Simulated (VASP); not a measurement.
# PaTe (Pm-3m) in VASP: a series of runs, part 2 of 2

VASP 6.6.1. The steps go on from the part before.

**3. Single point, PBE+U, collinear spin**

This run uses another cell than the first one, of 28.51 Å³/atom.

Input file INCAR:

```
PREC     = Accurate       # precision mode
ENCUT    = 520            # plane-wave cutoff, eV
EDIFF    = 1E-7           # SCF threshold, eV
ISMEAR   = 0              # smearing method
SIGMA    = 0.05           # smearing width, eV
LREAL    = False          # projectors in reciprocal space
LASPH    = True           # aspherical terms in the spheres
NELM     = 150            # most SCF steps
ALGO     = Normal         # electronic algorithm
ISIF     = 2              # what is computed and relaxed
LWAVE    = False          # write WAVECAR
LCHARG   = False          # write CHGCAR
ISPIN    = 2              # spin polarisation
MAGMOM   = 1.72 0         # initial moments
LORBIT   = 11             # projections on sites
LMAXMIX  = 6              # l up to which the mixer works
LDAU     = True           # DFT+U
LDAUTYPE = 2            
LDAUL    = 3 -1           # shell
LDAUU    = 3 0            # U, eV
LDAUJ    = 0 0          
LDAUPRINT= 1            
GGA      = PE             # functional
NBANDS   = 20             # bands
```

Input file KPOINTS:

```
regular mesh
0
Gamma
  8 8 8
```

Input file POSCAR:

```
PaTe
1.0
    3.8491335084      0.0000000000      0.0000000000
    0.0000000000      3.8491335084      0.0000000000
    0.0000000000      0.0000000000      3.8491335084
Pa Te
1 1
Direct
    0.0000000000      0.0000000000      0.0000000000
    0.5000000000      0.5000000000      0.5000000000
```

Potentials or basis: VASP PAW PBE potentials, release 64 (Pa, Te).

The run is started by

```sh
$ cat potpaw_PBE.64/Pa/POTCAR potpaw_PBE.64/Te/POTCAR > POTCAR
$ mpirun -np 1 vasp_std > vasp.out
```

OUTCAR:

```text
PREC = Accurate
   ENCUT = 520
   EDIFF = 1E-7
   ISMEAR = 0
   LREAL = False
   LASPH = True
   NELM = 150
   ISIF = 2
   ISPIN = 2
   LORBIT = 11
   GGA = PE

 ion  position               nearest neighbor table
   1  0.000  0.000  0.000-   2 3.33   2 3.33   2 3.33   2 3.33   2 3.33   2 3.33   2 3.33   2 3.33

   2  0.500  0.500  0.500-   1 3.33   1 3.33   1 3.33   1 3.33   1 3.33   1 3.33   1 3.33   1 3.33

  LATTYP: Found a simple cubic cell.
 ALAT       =     3.8491335084

  Lattice vectors:

 A1 = (   3.8491335084,   0.0000000000,   0.0000000000)
 A2 = (   0.0000000000,   3.8491335084,   0.0000000000)
 A3 = (   0.0000000000,   0.0000000000,   3.8491335084)

Analysis of symmetry for initial positions (statically):
=====================================================================
 Subroutine PRICEL returns:
 Original cell was already a primitive cell.

 Routine SETGRP: Setting up the symmetry group for a
 simple cubic supercell.

 Subroutine GETGRP returns: Found 48 space group operations
 (whereof 48 operations were pure point group operations)
 out of a pool of 48 trial point group operations.

The static configuration has the point symmetry O_h .

Analysis of symmetry for dynamics (positions and initial velocities):
=====================================================================
 Subroutine PRICEL returns:
 Original cell was already a primitive cell.

 Routine SETGRP: Setting up the symmetry group for a
 simple cubic supercell.

 Subroutine GETGRP returns: Found 48 space group operations
 (whereof 48 operations were pure point group operations)
[... 198 lines left out ...]
  o =  0.3471  v =  0.0000  0.0000 -0.0000  0.1189 -0.6080  0.0000  0.7850  0.0000  0.0000  0.0000  0.0000  0.0000  0.0000  0.0000      0.0000  0.0000  0.0000  0.0000  0.0000  0.0000  0.0000  0.0000  0.0000  0.0000  0.0000  0.0000  0.0000  0.0000

 number of electron      18.9999998 magnetization       1.4115357

 Free energy of the ion-electron system (eV)
  ---------------------------------------------------
  ext. energy  EPLUGINS =         0.00000000
  ---------------------------------------------------
  free energy    TOTEN  =       -12.27308340 eV

  energy without entropy =      -12.26527466  energy(sigma->0) =      -12.26917903

 E-fermi :  10.3303     XC(G=0): -10.7790

 val. band max:       10.3262382945   @ k =   0.5000   0.2500   0.1250
 cond. band min:      10.3324180785   @ k =   0.3750   0.3750   0.2500
 fundamental gap:      0.0061797840
 Fermi energy:        10.3302842482

 spin component 1

 k-point     1 :       0.0000    0.0000    0.0000
  band No.  band energies     occupation
      1     -32.8496      1.00000
      2      -8.9299      1.00000
      3      -8.9299      1.00000
      4      -8.9299      1.00000
      5      -2.6416      1.00000
      6       8.1730      1.00000
[... 1097 lines left out ...]
     19      14.2723      0.00000
     20      15.6898      0.00000

 [... further k-points ...]

------------------------ aborting loop because EDIFF is reached ----------------------------------------

  FORCE on cell =-STRESS in cart. coord.  units (eV):
  Direction    XX          YY          ZZ          XY          YZ          ZX
  --------------------------------------------------------------------------------------
  -------------------------------------------------------------------------------------
  Total       -1.6956214     -1.6956214     -1.6956214     -0.0000000      0.0000000     -0.0000000
  in kB      -47.6376739    -47.6376739    -47.6376739     -0.0000000      0.0000000     -0.0000000
  external PRESSURE =     -47.6376739 kB  Pullay stress =       0.0000000 kB

 VOLUME and BASIS-vectors are now :
 -----------------------------------------------------------------------------
  energy-cutoff  :      520.00
  volume of cell :       57.03
      direct lattice vectors                 reciprocal lattice vectors
     3.849133508  0.000000000  0.000000000     0.259798731  0.000000000  0.000000000
     0.000000000  3.849133508  0.000000000     0.000000000  0.259798731  0.000000000
     0.000000000  0.000000000  3.849133508     0.000000000  0.000000000  0.259798731

 POSITION                                       TOTAL-FORCE (eV/Angst)
 -----------------------------------------------------------------------------------
      0.00000      0.00000      0.00000         0.000000      0.000000      0.000000
      1.92457      1.92457      1.92457         0.000000      0.000000      0.000000
 -----------------------------------------------------------------------------------
    total drift:                               -0.000000     -0.000000     -0.000000

  FREE ENERGIE OF THE ION-ELECTRON SYSTEM (eV)
  ---------------------------------------------------
  free  energy   TOTEN  =       -12.2730833961 eV

  energy  without entropy=      -12.2652746584  energy(sigma->0) =      -12.26917903

 total charge

# of ion       s       p       d       f       tot
--------------------------------------------------
    1        2.139   5.825   1.222   1.220  10.407
    2        1.338   2.043   0.050   0.000   3.432
--------------------------------------------------
tot          3.478   7.868   1.273   1.220  13.839

 magnetization (x)

# of ion       s       p       d       f       tot
--------------------------------------------------
    1        0.034   0.031   0.123   1.024   1.211
    2       -0.004  -0.044   0.007   0.000  -0.041
--------------------------------------------------
tot          0.030  -0.013   0.130   1.024   1.171
```

OSZICAR:

```text
N       E                     dE             d eps       ncg     rms          rms(c)
DAV:   1     0.152887816441E+03    0.15289E+03   -0.71873E+03  2800   0.877E+02
DAV:   2     0.640350632880E+01   -0.14648E+03   -0.13718E+03  2964   0.212E+02
DAV:   3    -0.105610761463E+02   -0.16965E+02   -0.16113E+02  3428   0.764E+01
DAV:   4    -0.120530162391E+02   -0.14919E+01   -0.14784E+01  4892   0.217E+01
DAV:   5    -0.120689976176E+02   -0.15981E-01   -0.15940E-01  3560   0.190E+00    0.260E+01
DAV:   6    -0.121488497313E+02   -0.79852E-01   -0.64509E-01  3916   0.434E+00    0.158E+01
DAV:   7    -0.122027565019E+02   -0.53907E-01   -0.87525E-01  4220   0.489E+00    0.425E+00
DAV:   8    -0.122606281401E+02   -0.57872E-01   -0.15269E-01  3904   0.243E+00    0.129E+00
DAV:   9    -0.122702955287E+02   -0.96674E-02   -0.12147E-02  4340   0.720E-01    0.429E-01
DAV:  10    -0.122719091206E+02   -0.16136E-02   -0.10206E-02  4396   0.480E-01    0.284E-01
DAV:  11    -0.122727954140E+02   -0.88629E-03   -0.22113E-03  4016   0.338E-01    0.154E-01
DAV:  12    -0.122730251558E+02   -0.22974E-03   -0.12401E-03  4372   0.226E-01    0.831E-02
DAV:  13    -0.122730682049E+02   -0.43049E-04   -0.95883E-05  4200   0.507E-02    0.451E-02
DAV:  14    -0.122730843127E+02   -0.16108E-04   -0.41681E-05  4420   0.232E-02    0.248E-02
DAV:  15    -0.122730830928E+02    0.12199E-05   -0.32260E-05  3968   0.351E-02    0.567E-03
DAV:  16    -0.122730835275E+02   -0.43477E-06   -0.15650E-06  4348   0.748E-03    0.399E-03
DAV:  17    -0.122730833862E+02    0.14133E-06   -0.12933E-06  3920   0.687E-03    0.196E-03
DAV:  18    -0.122730833961E+02   -0.99478E-08   -0.87879E-08  2400   0.190E-03
   1 F= -.12273083E+02 E0= -.12269179E+02  d E =-.780874E-02  mag=     1.4114
```

Wall time 95 s (1 thread of Intel Xeon Platinum 8375C at 2.90GHz (Ice Lake), shared host); peak memory 0.24 GiB.

What came out:

| Item | Value |
| --- | --- |
| Free energy | -12.2731 eV |
| Pressure | -4.8 GPa |
| Net moment | 1.41 μB per cell |
| Site moments | Pa +1.21; Te -0.04 μB |
| Valence electrons inside the program's atomic spheres | Pa 10.41; Te 3.43 |

Eigenvalues of the final occupation matrices:
```
    site  spin  trace                         eigenvalues
site 1 f     1   1.13  0.01 0.01 0.01 0.05 0.35 0.35 0.35
site 1 f     2   0.10  0.01 0.01 0.01 0.01 0.01 0.01 0.04
```

Caveat: the cell stands under tension; spin-orbit coupling is left out, which moves the levels of the heavy elements; the U is typed as a test and isn't derived for this compound.

**4. Single point, PBE+U, collinear spin**

This run uses another cell than the first one, of 31.24 Å³/atom.

Input file INCAR:

```
PREC = Accurate ; ENCUT = 520
EDIFF = 1E-6 ; ISMEAR = 0
SIGMA = 0.05 ; LREAL = False
LASPH = True ; NELM = 150
ALGO = Normal ; ISIF = 2
LWAVE = False ; LCHARG = False
ISPIN = 2 ; MAGMOM = 2 0
LORBIT = 11 ; LMAXMIX = 6
LDAU = True ; LDAUTYPE = 2
LDAUL = 3 -1 ; LDAUU = 3 0
LDAUJ = 0 0 ; LDAUPRINT = 1
GGA = PE ; NBANDS = 20
```

Input file KPOINTS:

```
Automatic mesh
0
Gamma
  6 6 6
```

Input file POSCAR:

```
PaTe
1.0
    3.9682879170      0.0000000000      0.0000000000
    0.0000000000      3.9682879170      0.0000000000
    0.0000000000      0.0000000000      3.9682879170
Pa Te
1 1
Direct
    0.0000000000      0.0000000000      0.0000000000
    0.5000000000      0.5000000000      0.5000000000
```

The run is started by

```sh
$ cat potpaw_PBE.64/Pa/POTCAR potpaw_PBE.64/Te/POTCAR > POTCAR
$ mpirun -np 1 vasp_std > vasp.out
```

It took 60 s on 1 thread of Intel Xeon Platinum 8375C at 2.90GHz (Ice Lake), shared host; peak memory 0.22 GiB.

Results (log left out):

| Quantity | Value |
| --- | --- |
| Free energy | -12.0515 eV |
| Pressure | -8.6 GPa |
| Net moment | 1.82 μB per cell |
| Site moments | Pa +1.51; Te -0.05 μB |
| Valence electrons inside the program's atomic spheres | Pa 10.32; Te 3.39 |

Levels at points of the mesh, in eV from the Fermi level:
Spin up:
```csv
k point,band 6,band 7,band 8,band 9,band 10,band 11,band 12,band 13,band 14,band 15
"(0.00, 0.00, 0.00)",-2.04,-2.04,-2.04,-1.94,-1.94,0.32,1.06,1.06,1.06,1.35
"(0.50, 0.00, 0.00)",-6.13,-2.59,-2.59,-1.19,-0.10,0.31,0.31,0.63,1.20,1.64
"(0.50, 0.50, 0.00)",-3.92,-3.92,-2.01,-1.56,-0.03,-0.03,0.56,0.80,0.80,0.94
"(0.50, 0.50, 0.50)",-5.18,-5.18,-5.18,0.06,0.06,0.06,1.49,1.82,1.82,1.82
```
Spin down:
| k point | band 5 | band 6 | band 7 | band 8 | band 9 | band 10 | band 11 | band 12 | band 13 | band 14 |
| --- | --- | --- | --- | --- | --- | --- | --- | --- | --- | --- |
| (0.00, 0.00, 0.00) | -12.54 | -1.79 | -1.79 | -1.79 | -1.18 | -1.18 | 1.00 | 1.92 | 1.92 | 1.92 |
| (0.50, 0.00, 0.00) | -11.43 | -5.87 | -2.52 | -2.52 | -0.27 | 1.07 | 1.97 | 1.98 | 1.98 | 2.00 |
| (0.50, 0.50, 0.00) | -11.58 | -3.85 | -3.85 | -1.49 | -1.25 | 1.12 | 1.12 | 1.24 | 2.02 | 2.02 |
| (0.50, 0.50, 0.50) | -10.94 | -5.09 | -5.09 | -5.09 | 2.15 | 2.15 | 2.15 | 2.29 | 2.39 | 2.39 |

Eigenvalues of the final occupation matrices:
```tsv
site	spin	trace	eigenvalues
site 1 f	1	1.29	0.01 0.01 0.01 0.04 0.41 0.41 0.41
site 1 f	2	0.07	0.01 0.01 0.01 0.01 0.01 0.01 0.03
```

Caveat: the cell stands under tension; spin-orbit coupling is left out, which moves the levels of the heavy elements; the U is typed as a test and isn't derived for this compound.

**5. The runs side by side**

| cell | k mesh | k mesh for the DOS | occupations for the DOS | gap on the mesh (eV) | pressure (GPa) | moment (μB) |
| --- | --- | --- | --- | --- | --- | --- |
| a = 3.844 Å, 2 atoms | 8 × 8 × 8 | 12 × 12 × 12 | tetrahedron | - | - | 1.40 |
| a = 3.849 Å, 2 atoms | 8 × 8 × 8 | - | - | none | -4.8 | 1.41 |
| a = 3.968 Å, 2 atoms | 6 × 6 × 6 | - | - | none | -8.6 | 1.82 |

Alike in all rows: task single point; level PBE+U; potentials or basis VASP PAW PBE potentials, release 64 (Pa, Te); spin collinear; Pa f U = 3.0 eV; cutoff (eV) 520; smearing gaussian 0.05 eV.

Caveats: spin-orbit coupling is left out, which moves the levels of the heavy elements; the U is typed as a test and isn't derived for this compound; the cell stands under tension (at least some runs).

Absolute energies hang on the potentials; compare differences alone.

The gap in the log of VASP goes by the Fermi energy; the results here count the filled bands.